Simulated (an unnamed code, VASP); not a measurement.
# V: VASP beside the unnamed code

INCAR

```
  PREC = Accurate
  ENCUT = 600
  EDIFF = 1E-7
  ISMEAR = -1
  SIGMA = 0.05
  LREAL = F
  LASPH = T
  NELM = 150
  ALGO = Normal
  ISIF = 3
  LWAVE = F
  LCHARG = F
  ISPIN = 2
  MAGMOM = 2
  LORBIT = 11
  LMAXMIX = 4
  GGA = RP
  IVDW = 12
  IBRION = 2
  NSW = 80
  EDIFFG = -0.01
```

KPOINTS

```
Automatic mesh
0
Gamma
  12 12 12
```

Contents of POSCAR:

```
V
1.0
   -1.5143500000      1.5143500000      1.5143500000
    1.5143500000     -1.5143500000      1.5143500000
    1.5143500000      1.5143500000     -1.5143500000
V
1
Direct
    0.0000000000      0.0000000000      0.0000000000
```

Contents of input.yaml:

```yaml
crystal:
  lattice:
    - [-1.51435, 1.51435, 1.51435]
    - [1.51435, -1.51435, 1.51435]
    - [1.51435, 1.51435, -1.51435]
  atoms:
    - { symbol: V, position: [0.0, 0.0, 0.0], spin: 2.0 }
kpoints:
  mp_grid: { grid: [12, 12, 12] }
scf:
  occupations: { method: fermi_dirac, width: 0.05 }
hamiltonian:
  xc: rpbe
  dispersion: d3bj
  pseudopotentials: { kind: all_electron, lapw: { basis_error: 0.001 } }
magnetization:
  spin_polarized: true
output:
  forces: true
  stress: true
relax:
  f_tol: 0.01
  max_steps: 60
  cell: {}
```

Alike in both runs: task relaxation of cell and atoms; functional RPBE; dispersion D3(BJ); k mesh 12 × 12 × 12; occupations fermi-dirac, width 0.05 eV; collinear spin.

```csv
,VASP,unnamed code
version,VASP 6.6.1,unnamed code
potentials or method,"VASP PAW PBE potentials, release 64 (V_sv), cutoff 600 eV","all-electron LAPW, scalar-relativistic"
```

The unnamed code gave:

* net moment per atom (μB): 0.00
* relaxed volume (Å³/atom): 10.68
* relaxed cell length with the largest relative difference (Å): 2.403

Question: Which values does VASP return?

Answer: net moment per atom (μB): 0.00; relaxed volume (Å³/atom): 10.72; relaxed cell length with the largest relative difference (Å): 2.406.

VASP's potentials were made for PBE, not for RPBE. The unnamed code ran all-electron here, and VASP with PAW potentials.

Noted on VASP's run: the volume moved by over 15 %. Noted on the unnamed code's run: the volume moved by over 15 %.

Cost of the runs:

- unnamed code: 25 s of wall time on 2 threads of an Arm Neoverse V1, started by `dft run input.yaml --threads 2 --pin off --max-ram 6144MiB --backend cpu --events-out ev --progress --plain --runs-dir out`.

Each run was timed once on a shared host, so it is rough. The unnamed code's time covers its whole relaxation, of 6 steps. The unnamed code was a development build. These times show the scale of the cost.
